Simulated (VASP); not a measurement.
MgO, 2 atoms in the cell. The structure is cubic, space group Fm-3m (No. 225). The conventional cell has a = 4.211 Å, b = 4.211 Å, c = 4.211 Å, α = 90.00°, β = 90.00°, γ = 90.00°. Within 2.8 Å of Mg (site symmetry m-3m) lie 6 O at 2.11 Å. Within 2.8 Å of O (site symmetry m-3m) lie 6 Mg at 2.11 Å. 

| Property | Result |
| --- | --- |
| Program | VASP 6.6.1 |
| Task | G0W0 quasiparticle levels |
| Functional | PBE |
| Potentials or basis | VASP PAW PBE potentials, release 64 (Mg_GW, O_GW) |
| Cutoff | 500 eV |
| k mesh | 6 × 6 × 6 |
| Occupations | gaussian, width 0.01 eV |
| Spin | no spin polarisation |
| Dipole correction | no |
| GW scheme | G0W0 |
| GW iterations | 1 |
| Cutoff of the response function | 180 |
| Frequency points | 96 |
| Empty bands | 180 |
| Further INCAR settings | ALGO = EVGW0; EDIFF = 1e-08; NBANDS = 184 |

Potentials or basis: VASP PAW PBE potentials, release 64 (Mg_GW, O_GW).

Command:

```sh
$ cat potpaw_PBE.64/Mg_GW/POTCAR potpaw_PBE.64/O_GW/POTCAR > POTCAR
$ cp INCAR.step1 INCAR
$ mpirun -np 1 vasp_std > vasp.out
$ cp INCAR.step2 INCAR
$ mpirun -np 1 vasp_std > vasp.out
$ cp INCAR.step3 INCAR
$ mpirun -np 1 vasp_std > vasp.out
```

Hardware: 1 thread of Intel(R) Xeon(R) 6975P-C (Granite Rapids) (shared host).

How long does it take, and how much memory?

Run time: 6.4 min on 1 thread of Intel(R) Xeon(R) 6975P-C (Granite Rapids), on a shared host, peak memory 0.59 GiB. Counts: k points 16.
